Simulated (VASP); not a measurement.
# WSe2 in VASP: a series of runs

The runs below take WSe2 through single point, with PBE+D3(BJ).

Program: VASP 6.6.1. These are calculated values, not measurements. Logs are shortened: lines on timing, memory, paths and dates and some standing lists are left out, and cuts for length are marked.

**1. The cell of the first run**

The cell holds a slab with vacuum, 3 atoms: a = 3.227 Å, b = 3.227 Å, c = 24.054 Å, α = 90.00°, β = 90.00°, γ = 120.00°.

**2. Single point, PBE+D3(BJ)**

File INCAR:

```
SYSTEM = WSe2
PREC     = Accurate       ! precision mode
ENCUT    = 400            ! plane-wave cutoff, eV
EDIFF    = 1E-6           ! SCF threshold, eV
ISMEAR   = 0              ! smearing method
SIGMA    = 0.1            ! smearing width, eV
LREAL    = .False.        ! projectors in reciprocal space
LASPH    = .True.         ! aspherical terms in the spheres
NELM     = 120            ! most SCF steps
ALGO     = Normal         ! electronic algorithm
ISIF     = 2              ! what is computed and relaxed
LWAVE    = .False.        ! write WAVECAR
LCHARG   = .True.         ! write CHGCAR
LDIPOL   = .True.       
IDIPOL   = 3            
DIPOL    = 0.5 0.5 0.527
GGA      = PE             ! functional
IVDW     = 12             ! dispersion correction
LELF     = .True.         ! ELF
LVHAR    = .True.       
LVACPOTAV= .True.       
NBANDS   = 20             ! bands
GGA_COMPAT= .False.      
NELMDL   = -8
```

File KPOINTS:

```
Automatic mesh
0
Gamma
  12 12 1
  0 0 0
```

File POSCAR:

```
WSe2
1.0
    3.2272146421      0.0000000000      0.0000000000
   -1.6136073210      2.7948498636      0.0000000000
    0.0000000000      0.0000000000     24.0544431946
W Se
1 2
Direct
    0.0000000000      0.0000000000      0.5267254968
    0.3333333333      0.6666666667      0.5967480967
    0.3333333333      0.6666666667      0.4567028968
```

Potentials or basis: VASP PAW PBE potentials, release 64 (W_sv, Se).

Launch:

```bash
cat potpaw_PBE.64/W_sv/POTCAR potpaw_PBE.64/Se/POTCAR > POTCAR
mpirun -np 1 vasp_std > vasp.out
```

OUTCAR:

```text
SYSTEM = WSe2
   PREC = Accurate
   ENCUT = 400
   EDIFF = 1E-6
   ISMEAR = 0
   LREAL = .False.
   LASPH = .True.
   NELM = 120
   ISIF = 2
   GGA = PE
   IVDW = 12
   NELMDL = -8
 IVDW          = 12

 ion  position               nearest neighbor table
   1  0.000  0.000  0.527-   2 2.51   2 2.51   2 2.51   3 2.51   3 2.51   3 2.51
   2  0.333  0.667  0.597-   1 2.51   1 2.51   1 2.51
   3  0.333  0.667  0.457-   1 2.51   1 2.51   1 2.51

  LATTYP: Found a hexagonal cell.
 ALAT       =     3.2272146421
 C/A-ratio  =     7.4536235926

  Lattice vectors:

 A1 = (   3.2272146421,   0.0000000000,   0.0000000000)
 A2 = (  -1.6136073210,   2.7948498636,   0.0000000000)
 A3 = (   0.0000000000,   0.0000000000,  24.0544431946)

Analysis of symmetry for initial positions (statically):
=====================================================================
 Subroutine PRICEL returns:
 Original cell was already a primitive cell.

 Routine SETGRP: Setting up the symmetry group for a
 hexagonal supercell.

 Subroutine GETGRP returns: Found 12 space group operations
 (whereof  6 operations were pure point group operations)
 out of a pool of 24 trial point group operations.

The static configuration has the point symmetry C_3v.
 The point group associated with its full space group is D_3h.

Analysis of symmetry for dynamics (positions and initial velocities):
=====================================================================
 Subroutine PRICEL returns:
 Original cell was already a primitive cell.

 Routine SETGRP: Setting up the symmetry group for a
 hexagonal supercell.

 Subroutine GETGRP returns: Found 12 space group operations
 (whereof  6 operations were pure point group operations)
 out of a pool of 24 trial point group operations.

The dynamic configuration has the point symmetry C_3v.
 The point group associated with its full space group is D_3h.

 Subroutine INISYM returns: Found 12 space group operations
 (whereof  6 operations are pure point group operations),
 and found     1 'primitive' translations

----------------------------------------------------------------------------------------

                                     Primitive cell

  volume of cell :     216.9610

  direct lattice vectors                    reciprocal lattice vectors
     3.227214642  0.000000000  0.000000000     0.309864732  0.178900486  0.000000000
    -1.613607321  2.794849864  0.000000000     0.000000000  0.357800973  0.000000000
     0.000000000  0.000000000 24.054443195     0.000000000  0.000000000  0.041572361

  length of vectors
     3.227214642  3.227214642 24.054443195     0.357800973  0.357800973  0.041572361

  position of ions in fractional coordinates (direct lattice)
     0.000000000  0.000000000  0.526725497
     0.333333333  0.666666667  0.596748097
     0.333333333  0.666666667  0.456702897

  ion indices of the primitive-cell ions
   primitive index   ion index
                 1           1
                 2           2
                 3           3

----------------------------------------------------------------------------------------

 KPOINTS: Automatic mesh

Automatic generation of k-mesh.
 Grid dimensions read from file:
 generate k-points for:   12   12    1

 Generating k-lattice:

  Cartesian coordinates                     Fractional coordinates (reciprocal lattice)
     0.025822061  0.014908374  0.000000000     0.083333333  0.000000000  0.000000000
     0.000000000  0.029816748  0.000000000     0.000000000  0.083333333  0.000000000
     0.000000000  0.000000000  0.041572361     0.000000000  0.000000000  1.000000000

  Length of vectors
     0.029816748  0.029816748  0.041572361

  Shift w.r.t. Gamma in fractional coordinates (k-lattice)
     0.000000000  0.000000000  0.000000000

 Subroutine IBZKPT returns following result:
 ===========================================

 Found     19 irreducible k-points:

 Following reciprocal coordinates:
            Coordinates               Weight
  0.000000  0.000000  0.000000      1.000000
  0.083333  0.000000  0.000000      6.000000
  0.166667  0.000000  0.000000      6.000000
  0.250000 -0.000000  0.000000      6.000000
  0.333333 -0.000000  0.000000      6.000000
  0.416667 -0.000000  0.000000      6.000000
[... 11 lines left out ...]
  0.333333  0.250000  0.000000     12.000000
  0.333333  0.333333  0.000000      2.000000
   k-points           NKPTS =     19   k-points in BZ     NKDIM =     19   number of bands    NBANDS=     20
   number of dos      NEDOS =    301   number of ions     NIONS =      3
   total plane-waves  NPLWV =  92160
   dimension x,y,z NGX =    24 NGY =   24 NGZ =  160
   dimension x,y,z NGXF=    48 NGYF=   48 NGZF=  320
   ions per type =               1   2
   NGX,Y,Z   is equivalent  to a cutoff of  12.36, 12.36, 11.06 a.u.
   NGXF,Y,Z  is equivalent  to a cutoff of  24.73, 24.73, 22.12 a.u.
 SYSTEM =  WSe2
   PREC   = accura    normal or accurate (medium, high low for compatibility)
   ISTART =      0    job   : 0-new  1-cont  2-samecut
   ICHARG =      2    charge: 1-file 2-atom 10-const
   ISPIN  =      1    spin polarized calculation?
   LNONCOLLINEAR =      F non collinear calculations
   LSORBIT =      F    spin-orbit coupling
   LASPH  =      T    aspherical Exc in radial PAW
   ENCUT  =  400.0 eV  29.40 Ry    5.42 a.u.   5.26  5.26 39.23*2*pi/ulx,y,z
   NELM   =    120;   NELMIN=  2; NELMDL= -8     # of ELM steps
   EDIFF  = 0.1E-05   stopping-criterion for ELM
   LREAL  =      F    real-space projection
   EDIFFG = 0.1E-04   stopping-criterion for IOM
   NSW    =      0    number of steps for IOM
   IBRION =     -1    ionic relax: 0-MD 1-quasi-New 2-CG
   NFREE  =      0    steps in history (QN), initial steepest desc. (CG)
   ISIF   =      2    stress and relaxation
   ISYM   =      2    0-nonsym 1-usesym 2-fastsym
   POTIM  = 0.5000    time-step for ionic-motion
   TEBEG  =    0.0;   TEEND  =   0.0 temperature during run
   PSTRESS=    0.0 pullay stress
   NELECT =      26.0000    total number of electrons
   NUPDOWN=      -1.0000    fix difference up-down
   EMIN   =  10.00;   EMAX   =-10.00  energy-range for DOS
   EFERMI =   0.00;   METHOD = LEGACY
   ISMEAR =     0;   SIGMA  =   0.10  broadening in eV -4-tet -1-fermi 0-gaus
   EFERMI_NEDOS =   21; number of points for ismear=-14 and -15
   IALGO  =     38    algorithm
   IMIX   =      4    mixing-type and parameters
     AMIX     =   0.40;   BMIX     =  1.00
     AMIX_MAG =   1.60;   BMIX_MAG =  1.00
  volume/ion in A,a.u.               =      72.32       488.04
  Fermi-wavevector in a.u.,A,eV,Ry     =   0.807121  1.525238  8.863441  0.651445
  Thomas-Fermi vector in A             =   1.915681
   LORBIT       =      0    0 simple, 1 ext, 2 COOP (PROOUT), +10 PAW based schemes
   GGA     = PE    functional components
   LHFCALC =     F    Hartree Fock is set to
   AEXX    =    0.0000 exact exchange contribution
   IVDW    =    12    specifies the selected vdW correction
   LEPSILON=     F    determine dielectric tensor
   LRPA    =     F    only Hartree local field effects (RPA)
 non-spin polarized calculation
 Gauss-broadening in eV      SIGMA  =   0.10
  energy-cutoff  :      400.00
  volume of cell :      216.96
 maximum number of plane-waves:      3980
 NGX is ok and might be reduce to    24
   NGX = 11   NGY = 11   NGZ = 79

 dipolmoment           0.000000      0.000000     -0.000017 electrons x Angstroem

 number of electron      26.0000007 magnetization

 dipolmoment           0.000000      0.000000      0.000001 electrons x Angstroem

 Free energy of the ion-electron system (eV)
  ---------------------------------------------------
  ext. energy  EPLUGINS =         0.00000000
  ---------------------------------------------------
  free energy    TOTEN  =       -21.53088549 eV

  energy without entropy =      -21.53088549  energy(sigma->0) =      -21.53088549

 E-fermi :  -1.5000     XC(G=0):  -3.4153

 val. band max:       -1.9490351051   @ k =   0.3333   0.3333   0.0000
 cond. band min:      -0.3124931116   @ k =   0.1667   0.1667   0.0000
 fundamental gap:      1.6365419935
 Fermi energy:        -1.4999525769

 k-point     1 :       0.0000    0.0000    0.0000
  band No.  band energies     occupation
      1     -75.8905      2.00000
      2     -40.1863      2.00000
      3     -39.9967      2.00000
      4     -39.9967      2.00000
      5     -16.9961      2.00000
      6     -15.7036      2.00000
[... 12 lines left out ...]
     19       2.6987      0.00000
     20       3.1907      0.00000

 k-point     2 :       0.0833    0.0000    0.0000
  band No.  band energies     occupation
      1     -75.8895      2.00000
      2     -40.1825      2.00000
      3     -40.0163      2.00000
      4     -40.0013      2.00000
      5     -16.8824      2.00000
      6     -15.6451      2.00000
[... 12 lines left out ...]
     19       2.8458      0.00000
     20       3.3782      0.00000

 k-point     3 :       0.1667    0.0000    0.0000
  band No.  band energies     occupation
      1     -75.8870      2.00000
      2     -40.1722      2.00000
      3     -40.0694      2.00000
      4     -40.0137      2.00000
      5     -16.5556      2.00000
      6     -15.4774      2.00000
[... 12 lines left out ...]
     19       3.2587      0.00000
     20       3.7994      0.00000

 k-point     4 :       0.2500   -0.0000    0.0000
  band No.  band energies     occupation
      1     -75.8836      2.00000
      2     -40.1582      2.00000
      3     -40.1411      2.00000
      4     -40.0306      2.00000
      5     -16.0609      2.00000
      6     -15.2260      2.00000
[... 12 lines left out ...]
     19       3.8954      0.00000
     20       4.4245      0.00000

 k-point     5 :       0.3333   -0.0000    0.0000
  band No.  band energies     occupation
      1     -75.8801      2.00000
      2     -40.2119      2.00000
      3     -40.1441      2.00000
      4     -40.0475      2.00000
      5     -15.4856      2.00000
      6     -14.9414      2.00000
[... 12 lines left out ...]
     19       4.6290      0.00000
     20       4.7471      0.00000

 k-point     6 :       0.4167   -0.0000    0.0000
  band No.  band energies     occupation
      1     -75.8776      2.00000
      2     -40.2632      2.00000
      3     -40.1337      2.00000
      4     -40.0598      2.00000
      5     -14.9830      2.00000
      6     -14.7046      2.00000
[... 12 lines left out ...]
     19       4.9464      0.00000
     20       5.0369      0.00000

 k-point     7 :       0.5000   -0.0000    0.0000
  band No.  band energies     occupation
      1     -75.8767      2.00000
      2     -40.2819      2.00000
      3     -40.1299      2.00000
      4     -40.0642      2.00000
      5     -14.7728      2.00000
      6     -14.6103      2.00000
[... 12 lines left out ...]
     19       5.1679      0.00000
     20       5.2251      0.00000
[... 162 lines left out ...]
 k-point    15 :       0.3333    0.1667    0.0000
  band No.  band energies     occupation
      1     -75.8767      2.00000
      2     -40.2462      2.00000
      3     -40.1300      2.00000
      4     -40.1010      2.00000
      5     -14.8096      2.00000
      6     -14.6047      2.00000
[... 12 lines left out ...]
     19       5.6343      0.00000
     20       5.8554      0.00000

 k-point    16 :       0.4167    0.1667    0.0000
  band No.  band energies     occupation
      1     -75.8759      2.00000
      2     -40.2586      2.00000
      3     -40.1267      2.00000
      4     -40.1088      2.00000
      5     -14.6244      2.00000
      6     -14.5177      2.00000
[... 12 lines left out ...]
     19       6.1385      0.00000
     20       6.3884      0.00000

 k-point    17 :       0.2500    0.2500    0.0000
  band No.  band energies     occupation
      1     -75.8767      2.00000
      2     -40.2293      2.00000
      3     -40.1300      2.00000
      4     -40.1183      2.00000
      5     -14.8215      2.00000
      6     -14.6028      2.00000
[... 12 lines left out ...]
     19       5.5340      0.00000
     20       5.8635      0.00000

 k-point    18 :       0.3333    0.2500    0.0000
  band No.  band energies     occupation
      1     -75.8754      2.00000
      2     -40.2327      2.00000
      3     -40.1470      2.00000
      4     -40.1248      2.00000
      5     -14.5383      2.00000
      6     -14.4617      2.00000
[... 12 lines left out ...]
     19       5.3204      0.00000
     20       6.4997      0.00000

 k-point    19 :       0.3333    0.3333    0.0000
  band No.  band energies     occupation
      1     -75.8750      2.00000
      2     -40.2099      2.00000
      3     -40.1818      2.00000
      4     -40.1229      2.00000
      5     -14.4359      2.00000
      6     -14.4059      2.00000
[... 12 lines left out ...]
     19       4.7300      0.00000
     20       6.7542      0.00000

------------------------ aborting loop because EDIFF is reached ----------------------------------------

 Edisp (eV)   -1.05050

 E8    (eV) :    -0.4988

  FORCE on cell =-STRESS in cart. coord.  units (eV):
  Direction    XX          YY          ZZ          XY          YZ          ZX
  --------------------------------------------------------------------------------------
  -------------------------------------------------------------------------------------
  Total       2.21880     2.21880     1.52912     0.00000     0.00000     0.00000
  in kB      16.38506    16.38506    11.29199     0.00000     0.00000     0.00000
  external pressure =       14.69 kB  Pullay stress =        0.00 kB

 VOLUME and BASIS-vectors are now :
 -----------------------------------------------------------------------------
  energy-cutoff  :      400.00
  volume of cell :      216.96
      direct lattice vectors                 reciprocal lattice vectors
     3.227214642  0.000000000  0.000000000     0.309864732  0.178900486  0.000000000
    -1.613607321  2.794849864  0.000000000     0.000000000  0.357800973  0.000000000
     0.000000000  0.000000000 24.054443195     0.000000000  0.000000000  0.041572361

 POSITION                                       TOTAL-FORCE (eV/Angst)
 -----------------------------------------------------------------------------------
      0.00000      0.00000     12.67009         0.000000     -0.000000     -0.000000
     -0.00000      1.86323     14.35444         0.000000      0.000000      0.462881
     -0.00000      1.86323     10.98573        -0.000000     -0.000000     -0.462881
 -----------------------------------------------------------------------------------
    total drift:                                0.000000     -0.000000      0.000033

  FREE ENERGIE OF THE ION-ELECTRON SYSTEM (eV)
  ---------------------------------------------------
  free  energy   TOTEN  =       -22.5813870950 eV

  energy  without entropy=      -22.5813870950  energy(sigma->0) =      -22.58138710

 vacuum level on the upper side and lower side of the slab         3.077         3.077
```

It took 3.1 min on 1 thread of Intel Xeon 8259CL, shared host; peak memory 0.3 GiB.

Results:

* Free energy: -22.5814 eV
* Largest force: 0.463 eV/Å
* Band gap on the k mesh: 1.64 eV, indirect (least direct gap 1.87 eV)
* Dispersion energy per atom: -0.350 eV

Forces in eV/Å, atoms in the order of the input:
```
W    0.000  0.000  0.000
Se   0.000  0.000  0.463
Se   0.000  0.000 -0.463
```

Caveat: spin-orbit coupling is left out, which moves the levels of the heavy elements.

(Part 1 of 2 ends here.)
